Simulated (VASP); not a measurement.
# C (C2/m) in VASP: notebook

Runs on C. Level: PBEsol. Tasks: single point, relaxation of shape and atoms at fixed volume.

Program: VASP 6.6.1. These are calculated values, not measurements. Logs are shortened: lines on timing, memory, paths and dates and some standing lists are left out, and cuts for length are marked.

### Step 1. The cell of the first run

The typed cell holds 2 atoms: a = 2.459 Å, b = 2.459 Å, c = 3.975 Å, α = 107.96°, β = 107.96°, γ = 60.00°.

### Step 2. Single point, PBEsol (9.73 Å³/atom)

Input file INCAR:

```
ALGO     = Normal         # electronic algorithm
EDIFF    = 1E-7           # SCF threshold, eV
ENCUT    = 520            # plane-wave cutoff, eV
GGA      = PS             # functional
ISIF     = 2              # what is computed and relaxed
ISMEAR   = 0              # smearing method
LASPH    = T              # aspherical terms in the spheres
LCHARG   = F              # write CHGCAR
LREAL    = F              # projectors in reciprocal space
LWAVE    = F              # write WAVECAR
NBANDS   = 11             # bands
NELM     = 100            # most SCF steps
PREC     = Accurate       # precision mode
SIGMA    = 0.01           # smearing width, eV
```

Input file KPOINTS:

```
k-points
0
Gamma
  14 14 8
```

Input file POSCAR:

```
C
1.0
    2.1296434453     -1.2295646074     -0.0104445978
    2.1296434453      1.2295646074     -0.0104445978
   -1.3974533348      0.0000000000      3.7213794818
C
2
Direct
    0.8333428664      0.8333428664      0.0000280924
    0.1666571336      0.1666571336      0.9999719076
```

Potentials or basis: VASP PAW PBE potentials, release 64 (C).

Launch:

```sh
> cat potpaw_PBE.64/C/POTCAR > POTCAR
> mpirun -np 1 vasp_std > vasp.out
```

OUTCAR:

```text
EDIFF = 1E-7
   ENCUT = 520
   GGA = PS
   ISIF = 2
   ISMEAR = 0
   LASPH = T
   LREAL = F
   NELM = 100
   PREC = Accurate

 ion  position               nearest neighbor table
   1  0.833  0.833  0.000-   2 1.42   2 1.42   2 1.42
   2  0.167  0.167  1.000-   1 1.42   1 1.42   1 1.42

  LATTYP: Found a base centered monoclinic cell.
 ALAT       =     4.2593381147
 B/A-ratio  =     0.5773500832
 C/A-ratio  =     0.9332706445
 COS(beta)  =    -0.3561374494

  Lattice vectors:

 A1 = (   2.1296434453,  -1.2295646074,  -0.0104445978)
 A2 = (   2.1296434453,   1.2295646074,  -0.0104445978)
 A3 = (  -1.3974533348,   0.0000000000,   3.7213794818)

Analysis of symmetry for initial positions (statically):
=====================================================================
 Subroutine PRICEL returns:
 Original cell was already a primitive cell.

 Routine SETGRP: Setting up the symmetry group for a
 base centered monoclinic supercell.

 Subroutine GETGRP returns: Found  4 space group operations
 (whereof  4 operations were pure point group operations)
 out of a pool of  4 trial point group operations.

The static configuration has the point symmetry C_2h.

Analysis of symmetry for dynamics (positions and initial velocities):
=====================================================================
 Subroutine PRICEL returns:
 Original cell was already a primitive cell.

 Routine SETGRP: Setting up the symmetry group for a
 base centered monoclinic supercell.

 Subroutine GETGRP returns: Found  4 space group operations
 (whereof  4 operations were pure point group operations)
 out of a pool of  4 trial point group operations.

The dynamic configuration has the point symmetry C_2h.

 Subroutine INISYM returns: Found  4 space group operations
 (whereof  4 operations are pure point group operations),
 and found     1 'primitive' translations

----------------------------------------------------------------------------------------

                                     Primitive cell

  volume of cell :      19.4532

  direct lattice vectors                    reciprocal lattice vectors
     2.129643445 -1.229564607 -0.010444598     0.235214279 -0.406648009  0.088327724
     2.129643445  1.229564607 -0.010444598     0.235214279  0.406648009  0.088327724
    -1.397453335  0.000000000  3.721379482     0.001320327  0.000000000  0.269213366

  length of vectors
     2.459129809  2.459129809  3.975115227     0.478006430  0.478006430  0.269216603

  position of ions in fractional coordinates (direct lattice)
     0.833342866  0.833342866  0.000028092
     0.166657134  0.166657134  0.999971908

  ion indices of the primitive-cell ions
   primitive index   ion index
                 1           1
                 2           2

----------------------------------------------------------------------------------------

 KPOINTS: k-points

Automatic generation of k-mesh.
 Grid dimensions read from file:
 generate k-points for:   14   14    8

 Generating k-lattice:

  Cartesian coordinates                     Fractional coordinates (reciprocal lattice)
     0.016801020 -0.029046286  0.006309123     0.071428571 -0.000000000  0.000000000
     0.016801020  0.029046286  0.006309123    -0.000000000  0.071428571  0.000000000
     0.000165041  0.000000000  0.033651671     0.000000000  0.000000000  0.125000000

  Length of vectors
     0.034143316  0.034143316  0.033652075

  Shift w.r.t. Gamma in fractional coordinates (k-lattice)
     0.000000000  0.000000000  0.000000000

 Subroutine IBZKPT returns following result:
 ===========================================

 Found    429 irreducible k-points:

 Following reciprocal coordinates:
            Coordinates               Weight
  0.000000  0.000000  0.000000      1.000000
  0.071429 -0.000000 -0.000000      4.000000
  0.142857  0.000000 -0.000000      4.000000
  0.214286  0.000000 -0.000000      4.000000
  0.285714  0.000000  0.000000      4.000000
  0.357143 -0.000000 -0.000000      4.000000
[... 16 lines left out ...]
  0.214286  0.142857 -0.000000      4.000000
  0.285714  0.142857  0.000000      4.000000
 [... further k-points ...]
   k-points           NKPTS =    429   k-points in BZ     NKDIM =    429   number of bands    NBANDS=     11
   number of dos      NEDOS =    301   number of ions     NIONS =      2
   total plane-waves  NPLWV =   9720
   dimension x,y,z NGX =    18 NGY =   18 NGZ =   30
   dimension x,y,z NGXF=    36 NGYF=   36 NGZF=   60
   ions per type =               2
   NGX,Y,Z   is equivalent  to a cutoff of  12.17, 12.17, 12.55 a.u.
   NGXF,Y,Z  is equivalent  to a cutoff of  24.34, 24.34, 25.09 a.u.
 SYSTEM =  unknown system
   PREC   = accura    normal or accurate (medium, high low for compatibility)
   ISTART =      0    job   : 0-new  1-cont  2-samecut
   ICHARG =      2    charge: 1-file 2-atom 10-const
   ISPIN  =      1    spin polarized calculation?
   LNONCOLLINEAR =      F non collinear calculations
   LSORBIT =      F    spin-orbit coupling
   LASPH  =      T    aspherical Exc in radial PAW
   ENCUT  =  520.0 eV  38.22 Ry    6.18 a.u.   4.57  4.57  7.39*2*pi/ulx,y,z
   NELM   =    100;   NELMIN=  2; NELMDL= -5     # of ELM steps
   EDIFF  = 0.1E-06   stopping-criterion for ELM
   LREAL  =      F    real-space projection
   EDIFFG = 0.1E-05   stopping-criterion for IOM
   NSW    =      0    number of steps for IOM
   IBRION =     -1    ionic relax: 0-MD 1-quasi-New 2-CG
   NFREE  =      0    steps in history (QN), initial steepest desc. (CG)
   ISIF   =      2    stress and relaxation
   ISYM   =      2    0-nonsym 1-usesym 2-fastsym
   POTIM  = 0.5000    time-step for ionic-motion
   TEBEG  =    0.0;   TEEND  =   0.0 temperature during run
   PSTRESS=    0.0 pullay stress
   NELECT =       8.0000    total number of electrons
   NUPDOWN=      -1.0000    fix difference up-down
   EMIN   =  10.00;   EMAX   =-10.00  energy-range for DOS
   EFERMI =   0.00;   METHOD = LEGACY
   ISMEAR =     0;   SIGMA  =   0.01  broadening in eV -4-tet -1-fermi 0-gaus
   EFERMI_NEDOS =   21; number of points for ismear=-14 and -15
   IALGO  =     38    algorithm
   IMIX   =      4    mixing-type and parameters
     AMIX     =   0.40;   BMIX     =  1.00
     AMIX_MAG =   1.60;   BMIX_MAG =  1.00
  volume/ion in A,a.u.               =       9.73        65.64
  Fermi-wavevector in a.u.,A,eV,Ry     =   1.217421  2.300593 20.165399  1.482115
  Thomas-Fermi vector in A             =   2.352742
   LORBIT       =      0    0 simple, 1 ext, 2 COOP (PROOUT), +10 PAW based schemes
   GGA     = PS    functional components
   LHFCALC =     F    Hartree Fock is set to
   AEXX    =    0.0000 exact exchange contribution
   IVDW    =     0    specifies the selected vdW correction
   LEPSILON=     F    determine dielectric tensor
   LRPA    =     F    only Hartree local field effects (RPA)
 non-spin polarized calculation
 Gauss-broadening in eV      SIGMA  =   0.01
  energy-cutoff  :      520.00
  volume of cell :       19.45
 maximum number of plane-waves:       536
   NGX =  9   NGY =  9   NGZ = 15

 number of electron       8.0000000 magnetization

 Free energy of the ion-electron system (eV)
  ---------------------------------------------------
  ext. energy  EPLUGINS =         0.00000000
  ---------------------------------------------------
  free energy    TOTEN  =       -19.29094467 eV

  energy without entropy =      -19.29094467  energy(sigma->0) =      -19.29094467

 E-fermi :   3.5400     XC(G=0):  -9.8388

 val. band max:        3.3627589135   @ k =  -0.2857   0.3571   0.1250
 cond. band min:       4.3042194382   @ k =  -0.3571   0.3571   0.5000
 fundamental gap:      0.9414605247
 Fermi energy:         3.5399564063

 k-point     1 :       0.0000    0.0000    0.0000
  band No.  band energies     occupation
      1     -15.8075      2.00000
      2      -3.2974      2.00000
      3       0.8099      2.00000
      4       0.8099      2.00000
      5       7.1978      0.00000
      6      12.1579      0.00000
      7      12.1582      0.00000
      8      15.3140      0.00000
      9      16.6473      0.00000
     10      25.5620      0.00000
     11      26.2107      0.00000

 k-point     2 :       0.0714   -0.0000   -0.0000
  band No.  band energies     occupation
      1     -15.6850      2.00000
      2      -3.1630      2.00000
      3       0.3242      2.00000
      4       0.5529      2.00000
      5       7.3710      0.00000
      6      12.2179      0.00000
      7      12.6799      0.00000
      8      14.8855      0.00000
      9      16.8614      0.00000
     10      25.3651      0.00000
     11      26.6140      0.00000

 k-point     3 :       0.1429    0.0000   -0.0000
  band No.  band energies     occupation
      1     -15.3185      2.00000
      2      -2.7621      2.00000
      3      -0.9489      2.00000
      4      -0.0834      2.00000
      5       7.8897      0.00000
      6      12.2384      0.00000
      7      13.7135      0.00000
      8      14.0999      0.00000
      9      17.5462      0.00000
     10      24.5700      0.00000
     11      27.5756      0.00000

 k-point     4 :       0.2143    0.0000   -0.0000
  band No.  band energies     occupation
      1     -14.7113      2.00000
      2      -2.6644      2.00000
      3      -2.1026      2.00000
      4      -0.8519      2.00000
      5       8.7476      0.00000
      6      12.0051      0.00000
      7      12.1213      0.00000
      8      16.1336      0.00000
      9      18.5962      0.00000
     10      23.2183      0.00000
     11      27.0868      0.00000

 k-point     5 :       0.2857    0.0000    0.0000
  band No.  band energies     occupation
      1     -13.8695      2.00000
      2      -4.5519      2.00000
      3      -1.5689      2.00000
      4      -1.2036      2.00000
      5       9.8435      0.00000
      6      10.2055      0.00000
      7      11.8380      0.00000
      8      18.5143      0.00000
      9      19.4821      0.00000
     10      21.9842      0.00000
     11      25.8832      0.00000
[... 211 lines left out ...]
 k-point    21 :      -0.0714    0.0714    0.0000
  band No.  band energies     occupation
      1     -15.4426      2.00000
      2      -2.8732      2.00000
      3      -0.4861      2.00000
      4       0.0370      2.00000
      5       7.6585      0.00000
      6      12.4244      0.00000
      7      13.4420      0.00000
      8      14.0844      0.00000
      9      17.3625      0.00000
     10      24.8350      0.00000
     11      27.3106      0.00000

 k-point    22 :       0.1429    0.1429   -0.0000
  band No.  band energies     occupation
      1     -15.3104      2.00000
      2      -2.8461      2.00000
      3      -0.9427      2.00000
      4      -0.0885      2.00000
      5       8.1185      0.00000
      6      12.2205      0.00000
      7      13.6913      0.00000
      8      14.0995      0.00000
      9      17.5693      0.00000
     10      24.2314      0.00000
     11      27.6057      0.00000

 k-point    23 :       0.2143    0.1429   -0.0000
  band No.  band energies     occupation
      1     -14.9421      2.00000
      2      -2.4841      2.00000
      3      -1.8646      2.00000
      4      -0.7827      2.00000
      5       8.7404      0.00000
      6      12.5325      0.00000
      7      12.6902      0.00000
      8      14.7564      0.00000
      9      18.4830      0.00000
     10      23.1281      0.00000
     11      27.4019      0.00000

 k-point    24 :       0.2857    0.1429    0.0000
  band No.  band energies     occupation
      1     -14.3352      2.00000
      2      -3.0413      2.00000
      3      -1.8714      2.00000
      4      -1.8569      2.00000
      5       9.6868      0.00000
      6      11.2396      0.00000
      7      13.3802      0.00000
      8      15.1238      0.00000
      9      20.0814      0.00000
     10      21.4461      0.00000
     11      26.9123      0.00000

 [... further k-points ...]
[... 5 lines left out ...]
  --------------------------------------------------------------------------------------
  -------------------------------------------------------------------------------------
  Total        0.1012649      0.1010516     -0.0224280      0.0000000      0.0000000     -0.0008007
  in kB        8.3402285      8.3226559     -1.8471803      0.0000000      0.0000000     -0.0659424
  external PRESSURE =       4.9385680 kB  Pullay stress =       0.0000000 kB

 VOLUME and BASIS-vectors are now :
 -----------------------------------------------------------------------------
  energy-cutoff  :      520.00
  volume of cell :       19.45
      direct lattice vectors                 reciprocal lattice vectors
     2.129643445 -1.229564607 -0.010444598     0.235214279 -0.406648009  0.088327724
     2.129643445  1.229564607 -0.010444598     0.235214279  0.406648009  0.088327724
    -1.397453335  0.000000000  3.721379482     0.001320327  0.000000000  0.269213366

 POSITION                                       TOTAL-FORCE (eV/Angst)
 -----------------------------------------------------------------------------------
      3.54941      0.00000     -0.01730        -0.000014      0.000000     -0.000104
     -0.68757      0.00000      3.71779         0.000014      0.000000      0.000104
 -----------------------------------------------------------------------------------
    total drift:                                0.000000     -0.000000     -0.000000

  FREE ENERGIE OF THE ION-ELECTRON SYSTEM (eV)
  ---------------------------------------------------
  free  energy   TOTEN  =       -19.2909446672 eV

  energy  without entropy=      -19.2909446672  energy(sigma->0) =      -19.29094467
```

Wall time 76 s (1 thread of Intel Xeon Platinum 8259CL at 2.50GHz (Skylake/Cascade Lake), shared host); peak memory 0.18 GiB.

Results:

```
Free energy : -19.2909 eV
Pressure    : 0.5 GPa
```

Stress tensor (GPa, compression positive):
```
 0.83  0.00 -0.01
 0.00  0.83  0.00
-0.01  0.00 -0.18
```

Caveat: this functional lacks dispersion, which binds layers or chains, so the pressure and a relaxed spacing across them are unreliable; the PAW data sets were made with another functional, which shifts forces and pressure a little.

### Step 3. Relaxation of shape and atoms at fixed volume, PBEsol (9.35 Å³/atom)

This run uses another cell than the first one, of 9.35 Å³/atom.

Input file INCAR:

```
PREC = Accurate
ENCUT = 600
EDIFF = 1E-7
ISMEAR = 0
SIGMA = 0.01
LREAL = False
LASPH = True
NELM = 60
ALGO = Normal
ISIF = 4
LWAVE = False
LCHARG = False
GGA = PS
IBRION = 2
NSW = 80
EDIFFG = -0.001
```

Input file KPOINTS:

```
regular mesh
0
Gamma
  14 14 8
```

Input file POSCAR:

```
C
1.0
    2.1151043179     -1.2211710992     -0.0101786772
    2.1151043179      1.2211710992     -0.0101786772
   -1.3879220322      0.0000000000      3.6247680603
C
2
Direct
    0.8333462079      0.8333462079      0.0000376161
    0.1666537921      0.1666537921      0.9999623839
```

Potentials or basis: VASP PAW PBE potentials, release 64 (C).

Launch:

```sh
> cat potpaw_PBE.64/C/POTCAR > POTCAR
> mpirun -np 1 vasp_std > vasp.out
```

Run time: 3.9 min. Hardware: 1 thread of Intel Xeon Platinum 8259CL at 2.50GHz (Skylake/Cascade Lake), shared host; peak memory 0.18 GiB.

Results (log left out):

```yaml
Free_energy: -19.2948 eV
Energy_gained_by_relaxing: 3.7 meV/atom
Ionic_steps: 12
Pressure_after_relaxing: -0.1 GPa
```

Step by step:
```
step  energy change (eV)  largest force (eV/Å)  pressure (GPa)  volume (Å³)
   1              0.0000                0.0002            5.68        18.69
   2             -0.0073                0.0018           -0.97        18.69
   3             -0.0075                0.0015           -0.09        18.69
   4             -0.0075                0.0016           -0.20        18.69
   5             -0.0075                0.0015           -0.08        18.69
   6             -0.0075                0.0014           -0.09        18.69
   7             -0.0075                0.0011           -0.10        18.69
   8             -0.0075                0.0012           -0.09        18.69
   9             -0.0075                0.0013           -0.09        18.69
  10             -0.0075                0.0014           -0.08        18.69
  11             -0.0075                0.0044           -0.08        18.69
  12             -0.0075                0.0010           -0.09        18.69
```

Final structure:
```cif
data_structure
_symmetry_space_group_name_H-M 'P 1'
_symmetry_Int_Tables_number 1
_cell_length_a 2.4601
_cell_length_b 2.4601
_cell_length_c 3.8368
_cell_angle_alpha 108.635
_cell_angle_beta 108.635
_cell_angle_gamma 60.000
_cell_volume 18.69
loop_
_atom_site_label
_atom_site_type_symbol
_atom_site_fract_x
_atom_site_fract_y
_atom_site_fract_z
_atom_site_occupancy
C1 C 0.83335 0.83335 0.00006 1
C2 C 0.16665 0.16665 0.99994 1
```

Caveat: this functional lacks dispersion, which binds layers or chains, so the pressure and a relaxed spacing across them are unreliable; the PAW data sets were made with another functional, which shifts forces and pressure a little.
